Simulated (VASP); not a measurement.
# Th (Im-3m) in VASP: a series of runs

Th is run at these levels: LDA; tasks: single point.

All numbers are computed with VASP 6.6.1; they aren't measurements. Logs are shortened: lines on timing, memory, paths and dates and some standing lists are left out, and cuts for length are marked.

## (1) The cell of the first run

It takes space group Im-3m (No. 229, cubic). The conventional cell has a = 4.110 Å, b = 4.110 Å, c = 4.110 Å, α = 90.00°, β = 90.00°, γ = 90.00°. Within 4.7 Å of Th (site symmetry m-3m) lie 14 Th at 3.56 to 4.11 Å.

This isn't the form of Th at room conditions, which is fcc.

## (2) Single point, LDA

INCAR

```
PREC     = Accurate       # precision mode
ENCUT    = 500            # plane-wave cutoff, eV
EDIFF    = 1E-6           # SCF threshold, eV
ISMEAR   = 1              # smearing method
SIGMA    = 0.01           # smearing width, eV
LREAL    = False          # projectors in reciprocal space
LASPH    = True           # aspherical terms in the spheres
NELM     = 200            # most SCF steps
ALGO     = Normal         # electronic algorithm
ISIF     = 2              # what is computed and relaxed
LWAVE    = False          # write WAVECAR
LCHARG   = False          # write CHGCAR
NBANDS   = 12             # bands
GGA_COMPAT= False        
LMAXMIX  = 6              # l up to which the mixer works
```

KPOINTS

```
regular mesh
0
Gamma
  8 8 8
```

POSCAR

```
Th
1.0
   -2.0550000000      2.0550000000      2.0550000000
    2.0550000000     -2.0550000000      2.0550000000
    2.0550000000      2.0550000000     -2.0550000000
Th
1
Direct
    0.0000000000      0.0000000000      0.0000000000
```

Potentials or basis: VASP PAW LDA potentials, release 64 (Th).

Launch:

```console
> cat potpaw_LDA.64/Th/POTCAR > POTCAR
> mpirun -np 1 vasp_std > vasp.out
```

OUTCAR:

```text
PREC = Accurate
   ENCUT = 500
   EDIFF = 1E-6
   ISMEAR = 1
   LREAL = False
   LASPH = True
   NELM = 200
   ISIF = 2

 ion  position               nearest neighbor table
   1  0.000  0.000  0.000-

  LATTYP: Found a body centered cubic cell.
 ALAT       =     4.1100000000

  Lattice vectors:

 A1 = (  -2.0550000000,   2.0550000000,   2.0550000000)
 A2 = (   2.0550000000,  -2.0550000000,   2.0550000000)
 A3 = (   2.0550000000,   2.0550000000,  -2.0550000000)

Analysis of symmetry for initial positions (statically):
=====================================================================
 Subroutine PRICEL returns:
 Original cell was already a primitive cell.

 Routine SETGRP: Setting up the symmetry group for a
 body centered cubic supercell.

 Subroutine GETGRP returns: Found 48 space group operations
 (whereof 48 operations were pure point group operations)
 out of a pool of 48 trial point group operations.

The static configuration has the point symmetry O_h .

Analysis of symmetry for dynamics (positions and initial velocities):
=====================================================================
 Subroutine PRICEL returns:
 Original cell was already a primitive cell.

 Routine SETGRP: Setting up the symmetry group for a
 body centered cubic supercell.

 Subroutine GETGRP returns: Found 48 space group operations
 (whereof 48 operations were pure point group operations)
 out of a pool of 48 trial point group operations.

The dynamic configuration has the point symmetry O_h .

 Subroutine INISYM returns: Found 48 space group operations
 (whereof 48 operations are pure point group operations),
 and found     1 'primitive' translations

----------------------------------------------------------------------------------------

                                     Primitive cell

  volume of cell :      34.7133

  direct lattice vectors                    reciprocal lattice vectors
    -2.055000000  2.055000000  2.055000000     0.000000000  0.243309002  0.243309002
     2.055000000 -2.055000000  2.055000000     0.243309002  0.000000000  0.243309002
     2.055000000  2.055000000 -2.055000000     0.243309002  0.243309002  0.000000000

  length of vectors
     3.559364410  3.559364410  3.559364410     0.344090891  0.344090891  0.344090891

  position of ions in fractional coordinates (direct lattice)
     0.000000000  0.000000000  0.000000000

  ion indices of the primitive-cell ions
   primitive index   ion index
                 1           1

[... 82 lines left out ...]
   NELECT =      12.0000    total number of electrons
   NUPDOWN=      -1.0000    fix difference up-down
   EMIN   =  10.00;   EMAX   =-10.00  energy-range for DOS
   EFERMI =   0.00;   METHOD = LEGACY
   ISMEAR =     1;   SIGMA  =   0.01  broadening in eV -4-tet -1-fermi 0-gaus
   EFERMI_NEDOS =   21; number of points for ismear=-14 and -15
   IALGO  =     38    algorithm
   IMIX   =      4    mixing-type and parameters
     AMIX     =   0.40;   BMIX     =  1.00
     AMIX_MAG =   1.60;   BMIX_MAG =  1.00
  volume/ion in A,a.u.               =      34.71       234.26
  Fermi-wavevector in a.u.,A,eV,Ry     =   1.148956  2.171212 17.961052  1.320100
  Thomas-Fermi vector in A             =   2.285628
   LORBIT       =      0    0 simple, 1 ext, 2 COOP (PROOUT), +10 PAW based schemes
   GGA     = CA    functional components
   LHFCALC =     F    Hartree Fock is set to
   AEXX    =    0.0000 exact exchange contribution
   IVDW    =     0    specifies the selected vdW correction
   LEPSILON=     F    determine dielectric tensor
   LRPA    =     F    only Hartree local field effects (RPA)
 non-spin polarized calculation
 Methfessel and Paxton  Order N= 1 SIGMA  =   0.01
  energy-cutoff  :      500.00
  volume of cell :       34.71
 maximum number of plane-waves:       935
 NGX is ok and might be reduce to    28
   NGX = 13   NGY = 13   NGZ = 13

 number of electron      11.9999999 magnetization

 Free energy of the ion-electron system (eV)
  ---------------------------------------------------
  ext. energy  EPLUGINS =         0.00000000
  ---------------------------------------------------
  free energy    TOTEN  =        -7.93923508 eV

  energy without entropy =       -7.93912817  energy(sigma->0) =       -7.93919944

 E-fermi :   6.7689     XC(G=0): -10.7050

 val. band max:        6.7410155955   @ k =  -0.3750   0.3750   0.1250
 cond. band min:       6.7715034366   @ k =   0.1250   0.1250   0.0000
 fundamental gap:      0.0304878412
 Fermi energy:         6.7689481491

 k-point     1 :       0.0000    0.0000    0.0000
  band No.  band energies     occupation
      1     -32.8209      2.00000
      2      -9.7937      2.00000
      3      -9.7937      2.00000
      4      -9.7937      2.00000
      5       2.1450      2.00000
      6       7.7893      0.00000
      7       7.7893      0.00000
      8       7.7893      0.00000
      9       7.9761      0.00000
     10       7.9761      0.00000
     11       7.9761      0.00000
     12       9.5467      0.00000
[... 331 lines left out ...]
 k-point    24 :      -0.3750    0.3750    0.2500
  band No.  band energies     occupation
      1     -32.5985      2.00000
      2     -11.2360      2.00000
      3     -10.6786      2.00000
      4     -10.5219      2.00000
      5       5.1406      2.00000
      6       5.9200      2.00000
      7       7.4654      0.00000
      8       7.4674      0.00000
      9       8.2769      0.00000
     10       8.4877      0.00000
     11       9.3908      0.00000
     12       9.4183      0.00000

 [... further k-points ...]

------------------------ aborting loop because EDIFF is reached ----------------------------------------

  FORCE on cell =-STRESS in cart. coord.  units (eV):
  Direction    XX          YY          ZZ          XY          YZ          ZX
  --------------------------------------------------------------------------------------
  -------------------------------------------------------------------------------------
  Total       -1.8370975     -1.8370975     -1.8370975      0.0000000      0.0000000      0.0000000
  in kB      -84.7905258    -84.7905258    -84.7905258      0.0000000      0.0000000      0.0000000
  external PRESSURE =     -84.7905258 kB  Pullay stress =       0.0000000 kB

 VOLUME and BASIS-vectors are now :
 -----------------------------------------------------------------------------
  energy-cutoff  :      500.00
  volume of cell :       34.71
      direct lattice vectors                 reciprocal lattice vectors
    -2.055000000  2.055000000  2.055000000     0.000000000  0.243309002  0.243309002
     2.055000000 -2.055000000  2.055000000     0.243309002  0.000000000  0.243309002
     2.055000000  2.055000000 -2.055000000     0.243309002  0.243309002  0.000000000

 POSITION                                       TOTAL-FORCE (eV/Angst)
 -----------------------------------------------------------------------------------
      0.00000      0.00000      0.00000         0.000000      0.000000     -0.000000
 -----------------------------------------------------------------------------------
    total drift:                               -0.000000      0.000000      0.000000

  FREE ENERGIE OF THE ION-ELECTRON SYSTEM (eV)
  ---------------------------------------------------
  free  energy   TOTEN  =        -7.9392350787 eV

  energy  without entropy=       -7.9391281711  energy(sigma->0) =       -7.93919944
```

OSZICAR:

```text
N       E                     dE             d eps       ncg     rms          rms(c)
DAV:   1     0.935871073974E+02    0.93587E+02   -0.54440E+03   696   0.928E+02
DAV:   2    -0.163567522327E+01   -0.95223E+02   -0.92052E+02   804   0.194E+02
DAV:   3    -0.872751151010E+01   -0.70918E+01   -0.67034E+01  1020   0.621E+01
DAV:   4    -0.896637973402E+01   -0.23887E+00   -0.23679E+00  1048   0.106E+01
DAV:   5    -0.897685813275E+01   -0.10478E-01   -0.10477E-01  1072   0.147E+00    0.186E+01
DAV:   6    -0.811163361343E+01    0.86522E+00   -0.14549E+00   920   0.716E+00    0.123E+01
DAV:   7    -0.796182120596E+01    0.14981E+00   -0.16283E+00  1036   0.726E+00    0.433E+00
DAV:   8    -0.794915663940E+01    0.12665E-01   -0.33811E-01   880   0.390E+00    0.618E-01
DAV:   9    -0.793937192716E+01    0.97847E-02   -0.65877E-02   888   0.163E+00    0.363E-01
DAV:  10    -0.793923708669E+01    0.13484E-03   -0.20461E-03  1016   0.327E-01    0.469E-02
DAV:  11    -0.793923494674E+01    0.21400E-05   -0.10776E-04  1024   0.745E-02    0.788E-03
DAV:  12    -0.793923507866E+01   -0.13192E-06   -0.27440E-06   972   0.105E-02
   1 F= -.79392351E+01 E0= -.79391994E+01  d E =-.106908E-03
```

Wall time 17 s (1 thread of Intel Xeon 8259CL, shared host); peak memory 0.16 GiB.

Results:

```
Free energy            : -7.9392 eV
Pressure               : -8.5 GPa
Band gap on the k mesh : zero (bands 6 and 7 overlap by 1.68 eV)
```

Levels at points of the mesh, in eV from the Fermi level:
```csv
k point,band 4,band 5,band 6,band 7,band 8,band 9
"(0.00, 0.00, 0.00)",-16.56,-4.62,1.02,1.02,1.02,1.21
"(0.50, 0.00, 0.00)",-16.59,-2.77,-0.78,1.06,1.40,1.82
"(0.50, 0.50, 0.50)",-17.87,-2.62,-2.62,1.33,1.76,1.76
```

Caveat: the cell stands under tension; spin-orbit coupling is left out, which moves the levels of the heavy elements.

## (3) Single point, LDA

INCAR

```
SYSTEM = Th
PREC     = Accurate       ! precision mode
ENCUT    = 500            ! plane-wave cutoff, eV
EDIFF    = 1E-6           ! SCF threshold, eV
ISMEAR   = 1              ! smearing method
SIGMA    = 0.01           ! smearing width, eV
LREAL    = .FALSE.        ! projectors in reciprocal space
LASPH    = .TRUE.         ! aspherical terms in the spheres
NELM     = 200            ! most SCF steps
ALGO     = Normal         ! electronic algorithm
ISIF     = 2              ! what is computed and relaxed
LWAVE    = .FALSE.        ! write WAVECAR
LCHARG   = .FALSE.        ! write CHGCAR
GGA      = CA             ! functional
NBANDS   = 12             ! bands
GGA_COMPAT= .FALSE.      
LMAXMIX  = 6              ! l up to which the mixer works
```

KPOINTS

```
Automatic mesh
0
G
  10 10 10
  0 0 0
```

POSCAR is that of step 2.

Potentials or basis: VASP PAW LDA potentials, release 64 (Th).

Launch:

```console
> cat potpaw_LDA.64/Th/POTCAR > POTCAR
> mpirun -np 1 vasp_std > vasp.out
```

It took 30 s on 1 thread of Intel Xeon 8259CL, shared host; peak memory 0.16 GiB.

The run converged. Its results:

```yaml
Free_energy: -7.9179 eV
Pressure: -7.2 GPa
Band_gap_on_the_k_mesh: zero (bands 6 and 7 overlap by 1.31 eV)
```

Levels at points of the mesh, in eV from the Fermi level:
| k point | band 4 | band 5 | band 6 | band 7 | band 8 | band 9 |
| --- | --- | --- | --- | --- | --- | --- |
| (0.00, 0.00, 0.00) | -16.49 | -4.53 | 1.09 | 1.09 | 1.09 | 1.29 |
| (0.50, 0.00, 0.00) | -16.52 | -2.68 | -0.69 | 1.13 | 1.47 | 1.89 |
| (0.50, 0.50, 0.50) | -17.79 | -2.53 | -2.53 | 1.40 | 1.83 | 1.83 |

Caveat: the cell stands under tension; spin-orbit coupling is left out, which moves the levels of the heavy elements.

The gap in the log of VASP goes by the Fermi energy; the results here count the filled bands.